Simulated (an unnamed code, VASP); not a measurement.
## Al3Ni5 in VASP and in the unnamed code

```xyz
8
Lattice="3.2341 -3.6705 0.0000 3.2341 3.6705 0.0000 0.0000 0.0000 3.6949" Properties=species:S:1:pos:R:3 pbc="T T T"
Al    3.2341    0.0000    0.0000
Al    3.2341   -2.0539    1.8475
Al    3.2341    2.0539    1.8475
Ni    0.0000    0.0000    0.0000
Ni    1.6170    1.8352    0.0000
Ni    1.6170   -1.8352    0.0000
Ni    1.7908    0.0000    1.8475
Ni    4.6774    0.0000    1.8475
```

Alike in both runs: task electric field gradients; functional LDA; k mesh 8 × 8 × 10; occupations fermi-dirac, width 0.15 eV; no spin polarisation.

```csv
,VASP,unnamed code
version,VASP 6.6.1,unnamed code
potentials or method,"VASP PAW LDA potentials, release 64 (Al, Ni)","scalar-relativistic, plane waves, PAW"
plane-wave cutoff (eV),520,420
valence electrons in the cell,59,99
```

The unnamed code gave:

```
gap on the k mesh at the Fermi level (eV)                     : none
pressure (GPa)                                                : 0.0
traceless stress, the component that is largest in VASP (GPa) : -0.01
rms of the force components (eV/Å)                            : 0.000
size of Vzz on the site where it differs most (V/Å²)          : 37.0
```

**Question.** Which values does VASP return?

**Answer.** gap on the k mesh at the Fermi level (eV): none; pressure (GPa): 0.3; traceless stress, the component that is largest in VASP (GPa): -0.16; rms of the force components (eV/Å): 0.003; size of Vzz on the site where it differs most (V/Å²): 29.6.

LDA's correlation is that of Perdew and Zunger in VASP and of Perdew and Wang (1992) in the unnamed code. Atom by atom the forces differ by 0.003 eV/Å (rms over components). A gap of «none» marks a metal or a gap that the smearing closes. VASP's potentials hold 59 valence electrons a cell and the unnamed code's 99, so a difference there can come from the potentials and not from the codes.

Time and hardware:

- unnamed code: 3.2 s of wall time on 4 threads of an AMD EPYC 9R45 (Zen 5), started by `dft run input.yaml --threads 4 --pin off --max-ram 12288MiB --backend cpu --events-out ev --progress --plain --runs-dir out`.

Each run was timed once on a shared host, so it is rough. A run may also have computed things that aren't shown. The unnamed code was a development build. These times show the scale of the cost.
